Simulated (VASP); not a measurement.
# Cd (Fm-3m) in VASP: single point with PBE+D3(BJ)

Aim: the single point of Cd with PBE+D3(BJ).

Program: VASP 6.6.1. These are calculated values, not measurements. Logs are shortened: lines on timing, memory, paths and dates and some standing lists are left out, and cuts for length are marked.

## 1. The cell of the first run

Symmetry: Fm-3m, No. 225, cubic system. Conventional cell: a = 4.915 Å, b = 4.915 Å, c = 4.915 Å, α = 90.00°, β = 90.00°, γ = 90.00°. Within 4.6 Å of Cd (site symmetry m-3m) lie 12 Cd at 3.48 Å.

This isn't the form of Cd at room conditions, which is hcp.

## 2. Single point, PBE+D3(BJ)

Contents of INCAR:

```
SYSTEM = Cd
PREC = Accurate ; ENCUT = 520
EDIFF = 1E-6 ; ISMEAR = 0
SIGMA = 0.1 ; LREAL = .False.
LASPH = .True. ; NELM = 80
ALGO = Normal ; ISIF = 2
LWAVE = .False. ; LCHARG = .False.
GGA = PE ; IVDW = 12
NBANDS = 12
```

Contents of KPOINTS:

```
Automatic mesh
0
Gamma
  6 6 6
  0 0 0
```

Contents of POSCAR:

```
Cd
1.0
    0.0000000000      2.4574913326      2.4574913326
    2.4574913326      0.0000000000      2.4574913326
    2.4574913326      2.4574913326      0.0000000000
Cd
1
Direct
    0.0000000000      0.0000000000      0.0000000000
```

Potentials or basis: VASP PAW PBE potentials, release 64 (Cd).

Launch:

```console
cat potpaw_PBE.64/Cd/POTCAR > POTCAR
mpirun -np 1 vasp_std > vasp.out
```

OUTCAR:

```text
SYSTEM = Cd
   PREC = Accurate
   ENCUT = 520
   EDIFF = 1E-6
   ISMEAR = 0
   LREAL = .False.
   LASPH = .True.
   NELM = 80
   ISIF = 2
   GGA = PE
   IVDW = 12
 IVDW          = 12

 ion  position               nearest neighbor table
   1  0.000  0.000  0.000-

  LATTYP: Found a face centered cubic cell.
 ALAT       =     4.9149826652

  Lattice vectors:

 A1 = (   0.0000000000,   2.4574913326,   2.4574913326)
 A2 = (   2.4574913326,   0.0000000000,   2.4574913326)
 A3 = (   2.4574913326,   2.4574913326,   0.0000000000)

Analysis of symmetry for initial positions (statically):
=====================================================================
 Subroutine PRICEL returns:
 Original cell was already a primitive cell.

 Routine SETGRP: Setting up the symmetry group for a
 face centered cubic supercell.

 Subroutine GETGRP returns: Found 48 space group operations
 (whereof 48 operations were pure point group operations)
 out of a pool of 48 trial point group operations.

The static configuration has the point symmetry O_h .

Analysis of symmetry for dynamics (positions and initial velocities):
=====================================================================
 Subroutine PRICEL returns:
 Original cell was already a primitive cell.

 Routine SETGRP: Setting up the symmetry group for a
 face centered cubic supercell.

 Subroutine GETGRP returns: Found 48 space group operations
 (whereof 48 operations were pure point group operations)
 out of a pool of 48 trial point group operations.

The dynamic configuration has the point symmetry O_h .

 Subroutine INISYM returns: Found 48 space group operations
 (whereof 48 operations are pure point group operations),
 and found     1 'primitive' translations

----------------------------------------------------------------------------------------

                                     Primitive cell

  volume of cell :      29.6829

  direct lattice vectors                    reciprocal lattice vectors
     0.000000000  2.457491333  2.457491333    -0.203459517  0.203459517  0.203459517
     2.457491333  0.000000000  2.457491333     0.203459517 -0.203459517  0.203459517
     2.457491333  2.457491333  0.000000000     0.203459517  0.203459517 -0.203459517

  length of vectors
     3.475417572  3.475417572  3.475417572     0.352402221  0.352402221  0.352402221

  position of ions in fractional coordinates (direct lattice)
     0.000000000  0.000000000  0.000000000

  ion indices of the primitive-cell ions
   primitive index   ion index
                 1           1

----------------------------------------------------------------------------------------

 KPOINTS: Automatic mesh

Automatic generation of k-mesh.
 Grid dimensions read from file:
 generate k-points for:    6    6    6

 Generating k-lattice:

  Cartesian coordinates                     Fractional coordinates (reciprocal lattice)
    -0.033909920  0.033909920  0.033909920     0.166666667  0.000000000  0.000000000
     0.033909920 -0.033909920  0.033909920     0.000000000  0.166666667  0.000000000
     0.033909920  0.033909920 -0.033909920     0.000000000  0.000000000  0.166666667

  Length of vectors
     0.058733704  0.058733704  0.058733704

  Shift w.r.t. Gamma in fractional coordinates (k-lattice)
     0.000000000  0.000000000  0.000000000

 Subroutine IBZKPT returns following result:
 ===========================================

 Found     16 irreducible k-points:

 Following reciprocal coordinates:
            Coordinates               Weight
  0.000000  0.000000  0.000000      1.000000
  0.166667  0.000000  0.000000      8.000000
  0.333333  0.000000  0.000000      8.000000
  0.500000  0.000000  0.000000      4.000000
  0.166667  0.166667  0.000000      6.000000
  0.333333  0.166667  0.000000     24.000000
[... 8 lines left out ...]
 -0.333333  0.333333  0.166667     24.000000
 -0.333333  0.500000  0.166667     12.000000
   k-points           NKPTS =     16   k-points in BZ     NKDIM =     16   number of bands    NBANDS=     12
   number of dos      NEDOS =    301   number of ions     NIONS =      1
   total plane-waves  NPLWV =  21952
   dimension x,y,z NGX =    28 NGY =   28 NGZ =   28
   dimension x,y,z NGXF=    56 NGYF=   56 NGZF=   56
   ions per type =               1
   NGX,Y,Z   is equivalent  to a cutoff of  13.39, 13.39, 13.39 a.u.
   NGXF,Y,Z  is equivalent  to a cutoff of  26.79, 26.79, 26.79 a.u.
 SYSTEM =  Cd
   PREC   = accura    normal or accurate (medium, high low for compatibility)
   ISTART =      0    job   : 0-new  1-cont  2-samecut
   ICHARG =      2    charge: 1-file 2-atom 10-const
   ISPIN  =      1    spin polarized calculation?
   LNONCOLLINEAR =      F non collinear calculations
   LSORBIT =      F    spin-orbit coupling
   LASPH  =      T    aspherical Exc in radial PAW
   ENCUT  =  520.0 eV  38.22 Ry    6.18 a.u.   6.46  6.46  6.46*2*pi/ulx,y,z
   NELM   =     80;   NELMIN=  2; NELMDL= -5     # of ELM steps
   EDIFF  = 0.1E-05   stopping-criterion for ELM
   LREAL  =      F    real-space projection
   EDIFFG = 0.1E-04   stopping-criterion for IOM
   NSW    =      0    number of steps for IOM
   IBRION =     -1    ionic relax: 0-MD 1-quasi-New 2-CG
   NFREE  =      0    steps in history (QN), initial steepest desc. (CG)
   ISIF   =      2    stress and relaxation
   ISYM   =      2    0-nonsym 1-usesym 2-fastsym
   POTIM  = 0.5000    time-step for ionic-motion
   TEBEG  =    0.0;   TEEND  =   0.0 temperature during run
   PSTRESS=    0.0 pullay stress
   NELECT =      12.0000    total number of electrons
   NUPDOWN=      -1.0000    fix difference up-down
   EMIN   =  10.00;   EMAX   =-10.00  energy-range for DOS
   EFERMI =   0.00;   METHOD = LEGACY
   ISMEAR =     0;   SIGMA  =   0.10  broadening in eV -4-tet -1-fermi 0-gaus
   EFERMI_NEDOS =   21; number of points for ismear=-14 and -15
   IALGO  =     38    algorithm
   IMIX   =      4    mixing-type and parameters
     AMIX     =   0.40;   BMIX     =  1.00
     AMIX_MAG =   1.60;   BMIX_MAG =  1.00
  volume/ion in A,a.u.               =      29.68       200.31
  Fermi-wavevector in a.u.,A,eV,Ry     =   1.210505  2.287523 19.936921  1.465322
  Thomas-Fermi vector in A             =   2.346050
   LORBIT       =      0    0 simple, 1 ext, 2 COOP (PROOUT), +10 PAW based schemes
   GGA     = PE    functional components
   LHFCALC =     F    Hartree Fock is set to
   AEXX    =    0.0000 exact exchange contribution
   IVDW    =    12    specifies the selected vdW correction
   LEPSILON=     F    determine dielectric tensor
   LRPA    =     F    only Hartree local field effects (RPA)
 non-spin polarized calculation
 Gauss-broadening in eV      SIGMA  =   0.10
  energy-cutoff  :      520.00
  volume of cell :       29.68
 maximum number of plane-waves:       821
 NGX is ok and might be reduce to    28
   NGX = 13   NGY = 13   NGZ = 13

 number of electron      12.0000005 magnetization

 Free energy of the ion-electron system (eV)
  ---------------------------------------------------
  ext. energy  EPLUGINS =         0.00000000
  ---------------------------------------------------
  free energy    TOTEN  =        -0.56855271 eV

  energy without entropy =       -0.56262702  energy(sigma->0) =       -0.56558987

 E-fermi :   1.2595     XC(G=0):  -9.4364

 val. band max:        0.8652947486   @ k =   0.5000   0.5000   0.0000
 cond. band min:       1.2917113831   @ k =   0.5000   0.1667   0.0000
 fundamental gap:      0.4264166345
 Fermi energy:         1.2595463879

 k-point     1 :       0.0000    0.0000    0.0000
  band No.  band energies     occupation
      1      -7.5395      2.00000
      2      -7.5395      2.00000
      3      -7.5395      2.00000
      4      -7.3155      2.00000
      5      -7.3155      2.00000
      6      -5.8256      2.00000
      7      12.9387      0.00000
      8      12.9387      0.00000
      9      12.9387      0.00000
     10      13.7061      0.00000
     11      16.1235      0.00000
     12      16.1235      0.00000

 k-point     2 :       0.1667    0.0000    0.0000
  band No.  band energies     occupation
      1      -7.5697      2.00000
      2      -7.4954      2.00000
      3      -7.4954      2.00000
      4      -7.3128      2.00000
      5      -7.3128      2.00000
      6      -5.2500      2.00000
      7       8.5787      0.00000
      8      12.1944      0.00000
      9      12.1944      0.00000
     10      13.4390      0.00000
     11      16.7772      0.00000
     12      17.3463      0.00000

 k-point     3 :       0.3333    0.0000    0.0000
  band No.  band energies     occupation
      1      -7.6652      2.00000
      2      -7.5063      2.00000
      3      -7.5063      2.00000
      4      -7.2021      2.00000
      5      -7.2021      2.00000
      6      -3.4633      2.00000
      7       3.5967      0.00000
      8      11.3047      0.00000
      9      11.3047      0.00000
     10      13.1215      0.00000
     11      15.3899      0.00000
     12      15.3899      0.00000
[... 166 lines left out ...]
 k-point    15 :      -0.3333    0.3333    0.1667
  band No.  band energies     occupation
      1      -7.6045      2.00000
      2      -7.5557      2.00000
      3      -7.4042      2.00000
      4      -7.3012      2.00000
      5      -7.1218      2.00000
      6       0.5304      2.00000
      7       1.5038      0.00055
      8       5.0825      0.00000
      9       6.3105      0.00000
     10      13.7443      0.00000
     11      15.6648      0.00000
     12      18.6356      0.00000

 k-point    16 :      -0.3333    0.5000    0.1667
  band No.  band energies     occupation
      1      -7.6846      2.00000
      2      -7.6638      2.00000
      3      -7.3021      2.00000
      4      -7.2264      2.00000
      5      -7.0704      2.00000
      6       1.6733      0.00000
      7       1.8336      0.00000
      8       4.3255      0.00000
      9       4.8054      0.00000
     10      13.4906      0.00000
     11      13.6085      0.00000
     12      19.2245      0.00000

------------------------ aborting loop because EDIFF is reached ----------------------------------------

 Edisp (eV)   -0.32337

 E8    (eV) :    -0.1447

  FORCE on cell =-STRESS in cart. coord.  units (eV):
  Direction    XX          YY          ZZ          XY          YZ          ZX
  --------------------------------------------------------------------------------------
  -------------------------------------------------------------------------------------
  Total      -1.02494    -1.02494    -1.02494     0.00000     0.00000     0.00000
  in kB     -55.32252   -55.32252   -55.32252     0.00000     0.00000     0.00000
  external pressure =      -55.32 kB  Pullay stress =        0.00 kB

 VOLUME and BASIS-vectors are now :
 -----------------------------------------------------------------------------
  energy-cutoff  :      520.00
  volume of cell :       29.68
      direct lattice vectors                 reciprocal lattice vectors
     0.000000000  2.457491333  2.457491333    -0.203459517  0.203459517  0.203459517
     2.457491333  0.000000000  2.457491333     0.203459517 -0.203459517  0.203459517
     2.457491333  2.457491333  0.000000000     0.203459517  0.203459517 -0.203459517

 POSITION                                       TOTAL-FORCE (eV/Angst)
 -----------------------------------------------------------------------------------
      0.00000      0.00000      0.00000         0.000000     -0.000000     -0.000000
 -----------------------------------------------------------------------------------
    total drift:                               -0.000000     -0.000000     -0.000000

  FREE ENERGIE OF THE ION-ELECTRON SYSTEM (eV)
  ---------------------------------------------------
  free  energy   TOTEN  =        -0.8919235311 eV

  energy  without entropy=       -0.8859978404  energy(sigma->0) =       -0.88896069
```

Run time: 9.5 s. Hardware: 1 thread of AMD EPYC 7R13, shared host; peak memory 0.13 GiB.

What came out:

* Free energy: -0.8919 eV
* Pressure: -5.5 GPa
* Band gap on the k mesh: zero (bands 6 and 7 overlap by 1.94 eV)
* Dispersion energy per atom: -0.323 eV

Caveat: the k points lie up to 0.37 Å⁻¹ apart, too coarse for converged energies and pressures of a metal.
